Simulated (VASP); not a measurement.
# Ir4O in VASP: relaxation of the atoms with r2SCAN

Aim: the relaxation of the atoms of Ir4O with r2SCAN.

Everything below comes from runs of VASP 6.6.1. Logs are shortened: lines on timing, memory, paths and dates and some standing lists are left out, and cuts for length are marked.

### 1 The cell of the first run

The cell holds a slab with vacuum, 5 atoms: a = 2.718 Å, b = 2.718 Å, c = 24.766 Å, α = 90.00°, β = 90.00°, γ = 90.00°.

### 2 Relaxation of the atoms, r2SCAN

Contents of POSCAR:

```
Ir4O
1.0
    2.7182807111      0.0000000000      0.0000000000
    0.0000000000      2.7182807111      0.0000000000
    0.0000000000      0.0000000000     24.7663441720
Ir O
4 1
Selective dynamics
Direct
    0.5000000000      0.5000000000      0.3432076991  F F F
    0.0000000000      0.0000000000      0.4208176488  F F F
    0.5000000000      0.5000000000      0.4989389495  T T T
    0.0000000000      0.0000000000      0.5725799416  T T T
    0.0000000000      0.0000000000      0.6565648845  T T T
```

Contents of INCAR.step1:

```
SYSTEM = Ir4O
  PREC = Accurate
  ENCUT = 520
  ISMEAR = 0
  SIGMA = 0.1
  LREAL = .FALSE.
  LASPH = .TRUE.
  NELM = 80
  LDIPOL = .TRUE.
  IDIPOL = 3
  DIPOL = 0.5 0.5 0.498
  GGA = PE
  ALGO = Normal
  EDIFF = 1E-4
  LWAVE = .TRUE.
  LCHARG = .FALSE.
  KPAR = 4
```

Contents of INCAR.step2:

```
SYSTEM = Ir4O
  PREC = Accurate
  ENCUT = 520
  EDIFF = 1E-6
  ISMEAR = 0
  SIGMA = 0.1
  LREAL = .FALSE.
  LASPH = .TRUE.
  NELM = 80
  ALGO = Normal
  ISIF = 2
  LWAVE = .FALSE.
  LCHARG = .FALSE.
  LDIPOL = .TRUE.
  IDIPOL = 3
  DIPOL = 0.5 0.5 0.498
  METAGGA = R2SCAN
  LMIXTAU = .TRUE.
  IBRION = 2
  NSW = 90
  EDIFFG = -0.03
  ISTART = 1
  KPAR = 4
```

Contents of KPOINTS:

```
regular mesh
0
G
  11 11 1
  0 0 0
```

Potentials or basis: VASP PAW PBE potentials, release 64 (Ir, O).

Launch:

```
$ cat potpaw_PBE.64/Ir/POTCAR potpaw_PBE.64/O/POTCAR > POTCAR
$ cp INCAR.step1 INCAR
$ mpirun -np 4 vasp_std > vasp.out
$ cp INCAR.step2 INCAR
$ mpirun -np 4 vasp_std > vasp.out
```

OUTCAR:

```text
SYSTEM = Ir4O
   PREC = Accurate
   ENCUT = 520
   EDIFF = 1E-6
   ISMEAR = 0
   LREAL = .FALSE.
   LASPH = .TRUE.
   NELM = 80
   ISIF = 2
   METAGGA = R2SCAN
   IBRION = 2
   NSW = 90
   EDIFFG = -0.03
   ISTART = 1

 ion  position               nearest neighbor table
   1  0.500  0.500  0.343-   2 2.72   2 2.72   2 2.72   2 2.72
   2  0.000  0.000  0.421-   1 2.72   1 2.72   1 2.72   1 2.72   3 2.73   3 2.73   3 2.73   3 2.73

   3  0.500  0.500  0.499-   4 2.65   4 2.65   4 2.65   4 2.65   2 2.73   2 2.73   2 2.73   2 2.73

   4  0.000  0.000  0.573-   5 2.08   3 2.65   3 2.65   3 2.65   3 2.65
   5  0.000  0.000  0.657-   4 2.08

  LATTYP: Found a simple tetragonal cell.
 ALAT       =     2.7182807111
 C/A-ratio  =     9.1110325990

  Lattice vectors:

 A1 = (   2.7182807111,   0.0000000000,   0.0000000000)
 A2 = (   0.0000000000,   2.7182807111,   0.0000000000)
 A3 = (   0.0000000000,   0.0000000000,  24.7663441720)

Analysis of symmetry for initial positions (statically):
=====================================================================
 Subroutine PRICEL returns:
 Original cell was already a primitive cell.

 Routine SETGRP: Setting up the symmetry group for a
 simple tetragonal supercell.

 Subroutine GETGRP returns: Found  8 space group operations
 (whereof  8 operations were pure point group operations)
 out of a pool of 16 trial point group operations.

The static configuration has the point symmetry C_4v.

Analysis of symmetry for dynamics (positions and initial velocities):
=====================================================================
 Subroutine PRICEL returns:
 Original cell was already a primitive cell.

 Routine SETGRP: Setting up the symmetry group for a
 simple tetragonal supercell.

 Subroutine GETGRP returns: Found  8 space group operations
 (whereof  8 operations were pure point group operations)
 out of a pool of 16 trial point group operations.

The dynamic configuration has the point symmetry C_4v.

Analysis of constrained symmetry for selective dynamics:
=====================================================================
 Subroutine PRICEL returns:
 Original cell was already a primitive cell.

 Routine SETGRP: Setting up the symmetry group for a
 simple tetragonal supercell.

 Subroutine GETGRP returns: Found  8 space group operations
 (whereof  8 operations were pure point group operations)
 out of a pool of 16 trial point group operations.

The constrained configuration has the point symmetry C_4v.

 Subroutine INISYM returns: Found  8 space group operations
 (whereof  8 operations are pure point group operations),
 and found     1 'primitive' translations

----------------------------------------------------------------------------------------

                                     Primitive cell

  volume of cell :     182.9998

  direct lattice vectors                    reciprocal lattice vectors
     2.718280711  0.000000000  0.000000000     0.367879592  0.000000000  0.000000000
     0.000000000  2.718280711  0.000000000     0.000000000  0.367879592  0.000000000
     0.000000000  0.000000000 24.766344172     0.000000000  0.000000000  0.040377376

  length of vectors
     2.718280711  2.718280711 24.766344172     0.367879592  0.367879592  0.040377376

  position of ions in fractional coordinates (direct lattice)
     0.500000000  0.500000000  0.343207699
     0.000000000  0.000000000  0.420817649
     0.500000000  0.500000000  0.498938950
     0.000000000  0.000000000  0.572579942
     0.000000000  0.000000000  0.656564884

  ion indices of the primitive-cell ions
   primitive index   ion index
                 1           1
                 2           2
                 3           3
                 4           4
                 5           5

----------------------------------------------------------------------------------------

 KPOINTS: regular mesh

Automatic generation of k-mesh.
 Grid dimensions read from file:
 generate k-points for:   11   11    1

 Generating k-lattice:

  Cartesian coordinates                     Fractional coordinates (reciprocal lattice)
     0.033443599  0.000000000  0.000000000     0.090909091  0.000000000  0.000000000
     0.000000000  0.033443599  0.000000000     0.000000000  0.090909091  0.000000000
     0.000000000  0.000000000  0.040377376     0.000000000  0.000000000  1.000000000

  Length of vectors
     0.033443599  0.033443599  0.040377376

  Shift w.r.t. Gamma in fractional coordinates (k-lattice)
     0.000000000  0.000000000  0.000000000

 Subroutine IBZKPT returns following result:
 ===========================================

 Found     21 irreducible k-points:

 Following reciprocal coordinates:
            Coordinates               Weight
  0.000000  0.000000  0.000000      1.000000
  0.090909  0.000000  0.000000      4.000000
  0.181818  0.000000  0.000000      4.000000
  0.272727  0.000000  0.000000      4.000000
  0.363636  0.000000  0.000000      4.000000
  0.454545  0.000000  0.000000      4.000000
[... 13 lines left out ...]
  0.454545  0.363636  0.000000      8.000000
  0.454545  0.454545  0.000000      4.000000
   k-points           NKPTS =     21   k-points in BZ     NKDIM =     21   number of bands    NBANDS=     25
   number of dos      NEDOS =    301   number of ions     NIONS =      5
   total plane-waves  NPLWV =  76800
   dimension x,y,z NGX =    20 NGY =   20 NGZ =  192
   dimension x,y,z NGXF=    40 NGYF=   40 NGZF=  384
   ions per type =               4   1
   NGX,Y,Z   is equivalent  to a cutoff of  12.23, 12.23, 12.89 a.u.
   NGXF,Y,Z  is equivalent  to a cutoff of  24.46, 24.46, 25.78 a.u.
 SYSTEM =  Ir4O
   PREC   = accura    normal or accurate (medium, high low for compatibility)
   ISTART =      1    job   : 0-new  1-cont  2-samecut
   ICHARG =      0    charge: 1-file 2-atom 10-const
   ISPIN  =      1    spin polarized calculation?
   LNONCOLLINEAR =      F non collinear calculations
   LSORBIT =      F    spin-orbit coupling
   LASPH  =      T    aspherical Exc in radial PAW
   ENCUT  =  520.0 eV  38.22 Ry    6.18 a.u.   5.05  5.05 46.05*2*pi/ulx,y,z
   NELM   =     80;   NELMIN=  2; NELMDL=  0     # of ELM steps
   EDIFF  = 0.1E-05   stopping-criterion for ELM
   LREAL  =      F    real-space projection
   EDIFFG = -.3E-01   stopping-criterion for IOM
   NSW    =     90    number of steps for IOM
   IBRION =      2    ionic relax: 0-MD 1-quasi-New 2-CG
   NFREE  =      1    steps in history (QN), initial steepest desc. (CG)
   ISIF   =      2    stress and relaxation
   ISYM   =      2    0-nonsym 1-usesym 2-fastsym
   POTIM  = 0.5000    time-step for ionic-motion
   TEBEG  =    0.0;   TEEND  =   0.0 temperature during run
   PSTRESS=    0.0 pullay stress
   NELECT =      42.0000    total number of electrons
   NUPDOWN=      -1.0000    fix difference up-down
   EMIN   =  10.00;   EMAX   =-10.00  energy-range for DOS
   EFERMI =   0.00;   METHOD = LEGACY
   ISMEAR =     0;   SIGMA  =   0.10  broadening in eV -4-tet -1-fermi 0-gaus
   EFERMI_NEDOS =   21; number of points for ismear=-14 and -15
   IALGO  =     38    algorithm
   IMIX   =      4    mixing-type and parameters
     AMIX     =   0.40;   BMIX     =  1.00
     AMIX_MAG =   1.60;   BMIX_MAG =  1.00
  volume/ion in A,a.u.               =      36.60       246.99
  Fermi-wavevector in a.u.,A,eV,Ry     =   1.002323  1.894116 13.669116  1.004652
  Thomas-Fermi vector in A             =   2.134803
   LORBIT       =      0    0 simple, 1 ext, 2 COOP (PROOUT), +10 PAW based schemes
   METAGGA = R2SCAN    functional components
   LHFCALC =     F    Hartree Fock is set to
   AEXX    =    0.0000 exact exchange contribution
   IVDW    =     0    specifies the selected vdW correction
   LEPSILON=     F    determine dielectric tensor
   LRPA    =     F    only Hartree local field effects (RPA)
 conjugate gradient relaxation of ions
 non-spin polarized calculation
 Gauss-broadening in eV      SIGMA  =   0.10
  energy-cutoff  :      520.00
  volume of cell :      183.00
 maximum number of plane-waves:      4964
   NGX = 11   NGY = 11   NGZ = 93

--------------------------------------- Ionic step        1  -------------------------------------------

 number of electron      41.9999991 magnetization

 Free energy of the ion-electron system (eV)
  ---------------------------------------------------
  ext. energy  EPLUGINS =         0.00000000
  ---------------------------------------------------
  free energy    TOTEN  =      -212.08665403 eV

  energy without entropy =     -212.05684830  energy(sigma->0) =     -212.07175117

------------------------ aborting loop because EDIFF is reached ----------------------------------------

  FORCE on cell =-STRESS in cart. coord.  units (eV):
  Direction    XX          YY          ZZ          XY          YZ          ZX
  --------------------------------------------------------------------------------------
  -------------------------------------------------------------------------------------
  Total       -2.2997294     -2.2997294    -10.7955656      0.0000000      0.0000000      0.0000000
  in kB      -20.1343125    -20.1343125    -94.5160302      0.0000000      0.0000000      0.0000000
  external PRESSURE =     -44.9282184 kB  Pullay stress =       0.0000000 kB
[... 98 lines left out ...]
  FREE ENERGIE OF THE ION-ELECTRON SYSTEM (eV)
  ---------------------------------------------------
  free  energy   TOTEN  =      -212.8522017053 eV

  energy  without entropy=     -212.8292192731  energy(sigma->0) =     -212.84071049

 dipolmoment           0.000000      0.000000     -0.000284 electrons x Angstroem

[... ionic steps 4 to 17 ...]

--------------------------------------- Ionic step       18  -------------------------------------------

 number of electron      41.9999992 magnetization

------------------------ aborting loop because EDIFF is reached ----------------------------------------
[... 73 lines left out ...]
--------------------------------------- Ionic step       20  -------------------------------------------

 number of electron      41.9999992 magnetization

 dipolmoment           0.000000      0.000000      0.096639 electrons x Angstroem

 Free energy of the ion-electron system (eV)
  ---------------------------------------------------
  ext. energy  EPLUGINS =         0.00000000
  ---------------------------------------------------
  free energy    TOTEN  =      -213.41450834 eV

  energy without entropy =     -213.38993783  energy(sigma->0) =     -213.40222308

 E-fermi :  -1.2157     XC(G=0):  -5.9600

 val. band max:       -1.2722771467   @ k =   0.3636   0.1818   0.0000
 cond. band min:      -1.2063580527   @ k =   0.3636   0.2727   0.0000
 fundamental gap:      0.0659190939
 Fermi energy:        -1.2156502206

 k-point     1 :       0.0000    0.0000    0.0000
  band No.  band energies     occupation
      1     -21.2584      2.00000
      2     -11.8190      2.00000
      3      -9.8967      2.00000
      4      -9.0710      2.00000
      5      -8.3420      2.00000
      6      -8.3236      2.00000
[... 577 lines left out ...]
     24       1.6746      0.00000
     25       2.2295      0.00000

------------------------ aborting loop because EDIFF is reached ----------------------------------------

 vacuum level on the upper side and lower side of the slab       (xc-potential included)         1.157        -1.161

  FORCE on cell =-STRESS in cart. coord.  units (eV):
  Direction    XX          YY          ZZ          XY          YZ          ZX
  --------------------------------------------------------------------------------------
  -------------------------------------------------------------------------------------
  Total       -2.3803078     -2.3803078     -2.4071853      0.0000000      0.0000000      0.0000000
  in kB      -20.8397826    -20.8397826    -21.0750975      0.0000000      0.0000000      0.0000000
  external PRESSURE =     -20.9182209 kB  Pullay stress =       0.0000000 kB
[... 20 lines left out ...]
  FREE ENERGIE OF THE ION-ELECTRON SYSTEM (eV)
  ---------------------------------------------------
  free  energy   TOTEN  =      -213.4145083352 eV

  energy  without entropy=     -213.3899378266  energy(sigma->0) =     -213.40222308

 reached required accuracy - stopping structural energy minimisation

 vacuum level on the upper side and lower side of the slab         6.779         4.413
```

It took 69 min on 4 MPI ranks of Oxide Virtual Turin-like, shared host; peak memory 0.34 GiB.

Results:

```yaml
Free_energy: -213.4145 eV
Energy_gained_by_relaxing: 265.6 meV/atom
Ionic_steps: 20
Band_gap_on_the_k_mesh: zero (bands 21 and 22 overlap by 1.93 eV)
```

Step by step:
```csv
step,energy change (eV),largest force on free atoms (eV/Å),pressure (GPa)
1,0.0000,5.9106,-4.49
2,-0.0735,15.3066,3.69
3,-0.7655,4.7815,-4.70
4,-1.1382,3.2691,-4.18
5,-1.2429,2.7504,-1.76
6,-1.2963,0.9304,-3.12
7,-1.3006,0.7553,-2.89
8,-1.3002,0.7709,-2.77
9,-1.3188,0.7462,-2.43
10,-1.3191,0.7930,-2.36
11,-1.3147,0.8667,-2.83
12,-1.3246,0.1021,-2.58
13,-1.3251,0.0918,-2.54
14,-1.3261,0.0586,-2.42
15,-1.3273,0.0555,-2.17
16,-1.3275,0.0546,-2.07
17,-1.3272,0.1513,-2.20
18,-1.3278,0.0377,-2.10
19,-1.3277,0.0991,-2.06
20,-1.3279,0.0084,-2.09
```

Final structure:
```xyz
5
Lattice="2.7183 0.0000 0.0000 0.0000 2.7183 0.0000 0.0000 0.0000 24.7663" Properties=species:S:1:pos:R:3 pbc="T T T"
Ir    1.3591    1.3591    8.5000
Ir    0.0000    0.0000   10.4221
Ir    1.3591    1.3591   12.3708
Ir    0.0000    0.0000   14.3123
O     0.0000    0.0000   16.0524
```

Caveat: the PAW data sets were made with another functional, which shifts forces and pressure a little; spin-orbit coupling is left out, which moves the levels of the heavy elements.

The gap in the log of VASP goes by the Fermi energy; the results here count the filled bands.